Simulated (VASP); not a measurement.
Runs of VASP 6.6.1 on AcAs. The structure is that of space group F-43m (No. 216), or close to it. The cells are those of the table. 

```csv
cell,k mesh,smearing,gap on the mesh (eV),pressure (GPa)
"a = 4.927 Å, angles 60.0°, 2 atoms",4 × 4 × 4,gaussian 0.05 eV,1.00,(b)
"a = 4.887 Å, angles 60.0°, 2 atoms",6 × 6 × 6,gaussian 0.05 eV,1.01,(c)
"a = 5.012 Å, angles 60.0°, 2 atoms",4 × 4 × 4,gaussian 0.05 eV,0.98,-2.0
"a = 5.186 Å, angles 60.0°, 2 atoms",4 × 4 × 4,gaussian 0.05 eV,0.90,-4.7
"a = 5.098 Å, angles 60.0°, 2 atoms",4 × 4 × 4,gaussian 0.05 eV,(a),-3.5
"a = 4.920 Å, angles 60.0°, 2 atoms",6 × 6 × 6,tetrahedron,1.00,0.1
"a = 4.920 Å, angles 60.0°, 2 atoms",6 × 6 × 6,gaussian 0.05 eV,1.00,0.1
"a = 4.927 Å, angles 60.0°, 2 atoms",6 × 6 × 6,gaussian 0.05 eV,1.00,0.0
```

Alike in all rows: task single point; level PBEsol; potentials or basis VASP PAW PBE potentials, release 64 (Ac, As); no spin polarisation; cutoff (eV) 500.

Estimate the missing entries.

(a) 0.94; (b) -0.1; (c) 1.0.

Caveats: the PAW data sets were made with another functional, which shifts forces and pressure a little; spin-orbit coupling is left out, which moves the levels of the heavy elements; the cell stands under tension (at least some runs).

A k mesh can miss the band edges, and the runs leave out spin-orbit coupling on Ac, As.

Run times: 8 timed runs behind this (PBEsol single point; inputs of 2 atoms) needed 8.2 to 12 s of wall time each (median 11 s), on one MPI rank of Intel Xeon 6975P-C (Granite Rapids). Launch command: `mpirun -np 1 vasp_std > vasp.out`. The hosts were shared, so the times are rough.
